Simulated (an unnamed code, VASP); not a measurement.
# One calculation of CrAgSe2, two programs

INCAR

```
ALGO     = Normal         # electronic algorithm
EDIFF    = 1E-6           # SCF threshold, eV
ENCUT    = 520            # plane-wave cutoff, eV
GGA      = CA             # functional
ISIF     = 2              # what is computed and relaxed
ISMEAR   = 0              # smearing method
ISPIN    = 2              # spin polarisation
LASPH    = True           # aspherical terms in the spheres
LCHARG   = True           # write CHGCAR
LDAU     = True           # DFT+U
LDAUJ    = 0.7 0 0      
LDAUL    = 2 -1 -1        # shell
LDAUPRINT= 1            
LDAUTYPE = 1            
LDAUU    = 4 0 0          # U, eV
LELF     = True           # ELF
LMAXMIX  = 4              # l up to which the mixer works
LORBIT   = 11             # projections on sites
LREAL    = False          # projectors in reciprocal space
LVHAR    = True         
LWAVE    = False          # write WAVECAR
MAGMOM   = 3 0 0 0        # initial moments
NBANDS   = 30             # bands
NELM     = 150            # most SCF steps
PREC     = Accurate       # precision mode
SIGMA    = 0.05           # smearing width, eV
```

File KPOINTS:

```
k-points
0
Gamma
  6 6 6
```

File POSCAR:

```
CrAgSe2
1.0
    1.8409991200      1.0629013400      7.0766712400
   -1.8409991200      1.0629013400      7.0766712400
    0.0000000000     -2.1258026800      7.0766712400
Cr Ag Se
1 1 2
Direct
    0.0000000000      0.0000000000      0.0000000000
    0.1480000000      0.1480000000      0.1480000000
    0.2640000000      0.2640000000      0.2640000000
    0.7250000000      0.7250000000      0.7250000000
```

Input for the unnamed code:

```yaml
crystal:
  lattice:
    - [1.84099912, 1.06290134, 7.07667124]
    - [-1.84099912, 1.06290134, 7.07667124]
    - [0.0, -2.12580268, 7.07667124]
  atoms:
    - { symbol: Cr, position: [0.0, 0.0, 0.0], spin: 3.0 }
    - { symbol: Ag, position: [0.148, 0.148, 0.148] }
    - { symbol: Se, position: [0.264, 0.264, 0.264] }
    - { symbol: Se, position: [0.725, 0.725, 0.725] }
basis:
  ecutwfc: 420
  ecutrho_ratio: 4
kpoints:
  mp_grid: { grid: [6, 6, 6] }
hamiltonian:
  xc: lda
  hubbard: { sites: [{ site: 0, l: d, u: 4.0, j: 0.7 }] }
scf:
  occupations: { method: gaussian, width: 0.05 }
  lower_state_search: "off"
  max_iter: 150
output:
  forces: true
  stress: true
  eigenvalues: true
  populations: true
  hubbard: { sites: [{ site: 0, l: d }] }
magnetization:
  spin_polarized: true
```

Alike in both runs: task single point; functional LDA; k mesh 6 × 6 × 6; occupations gaussian, width 0.05 eV; collinear spin; Hubbard terms Cr d U = 4.0 eV, J = 0.7 eV.

|  | VASP | unnamed code |
| --- | --- | --- |
| version | VASP 6.6.1 | unnamed code |
| potentials or method | VASP PAW LDA potentials, release 64 (Cr_pv, Ag, Se), cutoff 520 eV | scalar-relativistic, plane waves, PAW |
| valence electrons in the cell | 35 | 65 |

```tsv
	VASP	unnamed code	unnamed code less VASP
gap on the k mesh at the Fermi level (eV)	0.31	0.06	-0.243
least direct gap on the mesh (eV)	1.07	0.88	-0.188
pressure (GPa)	-2.2	-2.4	-0.18
traceless stress, the component that is largest in VASP (GPa)	-1.38	-1.72	-0.339
rms of the force components (eV/Å)	0.719	0.712	-0.0076
net moment per atom (μB)	0.75	0.75	+0.001
size of the moment on the site where the two differ most (μB)	3.05	2.93	-0.122
```

LDA's correlation is that of Perdew and Zunger in VASP and of Perdew and Wang (1992) in the unnamed code. Site moments also hang on the region over which each program counts them. The programs project onto different local orbitals, so the same U acts differently, and such runs can settle in different states. Atom by atom the forces differ by 0.024 eV/Å (rms over components). VASP's potentials hold 35 valence electrons a cell and the unnamed code's 65, so a difference there can come from the potentials and not from the codes.

Time and hardware:

- unnamed code: 21 s of wall time on 2 threads of an Arm Neoverse V1, started by `dft run input.yaml --threads 2 --pin off --max-ram 3072MiB --backend cpu --events-out ev --progress --plain --runs-dir out`.

Each time is that of a single run on a host shared with other jobs, which can slow it. A time includes anything else that the run computed. The unnamed code was a development build.
